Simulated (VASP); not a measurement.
Here is a VASP 6.6.1 calculation.

Contents of INCAR:

```
PREC = Accurate ; ENCUT = 520
EDIFF = 1E-6 ; ISMEAR = 0
SIGMA = 0.1 ; LREAL = False
LASPH = True ; NELM = 150
ALGO = Normal ; ISIF = 2
LWAVE = False ; LCHARG = True
ISPIN = 2 ; MAGMOM = 0 1 1 0 0 0 0 0
LORBIT = 11 ; LMAXMIX = 4
GGA = PE ; LELF = True
LVHAR = True ; NBANDS = 49
```

KPOINTS

```
regular mesh
0
Gamma
  6 6 2
```

File POSCAR:

```
InAg2F5
1.0
    4.4848208300      0.0000000000      0.0000000000
   -2.2424104100      3.8839687700      0.0000000000
    0.0000000000      0.0000000000      7.6326047700
In Ag F
1 2 5
Direct
    0.0000000000      0.0000000000      0.5000000000
    0.3333333300      0.6666666700      0.0000000000
    0.6666666700      0.3333333300      0.0000000000
    0.3333333300      0.6666666700      0.7729695900
    0.6666666700      0.3333333300      0.7729695900
    0.6666666700      0.3333333300      0.2270304100
    0.3333333300      0.6666666700      0.2270304100
    0.0000000000      0.0000000000      0.0000000000
```

Potentials or basis: VASP PAW PBE potentials, release 64 (In_d, Ag, F).

The run is started by

```sh
$ cat potpaw_PBE.64/In_d/POTCAR potpaw_PBE.64/Ag/POTCAR potpaw_PBE.64/F/POTCAR > POTCAR
$ mpirun -np 1 vasp_std > vasp.out
```

Task: Predict the net moment.

Result: 0.00 μB per cell.

Task: Estimate the band gap on the k mesh.

Result: Zero (filled and empty bands overlap).

Forces on the atoms (eV/Å):
```
In   0.000  0.000  0.000
Ag   0.000  0.000  0.000
Ag   0.000  0.000  0.000
F    0.000  0.000 -6.991
F    0.000  0.000 -6.991
F    0.000  0.000  6.991
F    0.000  0.000  6.991
F    0.000  0.000  0.000
```

Caveat: the k points lie up to 0.41 Å⁻¹ apart; semilocal functionals underestimate gaps, and a narrow one can read as zero; spin-orbit coupling is left out, which moves the levels of the heavy elements; forces of over 1 eV/Å act on the atoms, so gaps and moduli don't describe the material at rest.

The PBE single point behind this (8 atoms in its input) took 4.7 min (wall time) on one MPI rank of Intel Xeon 6975P-C (Granite Rapids). The host was shared with other jobs, which can slow a run.
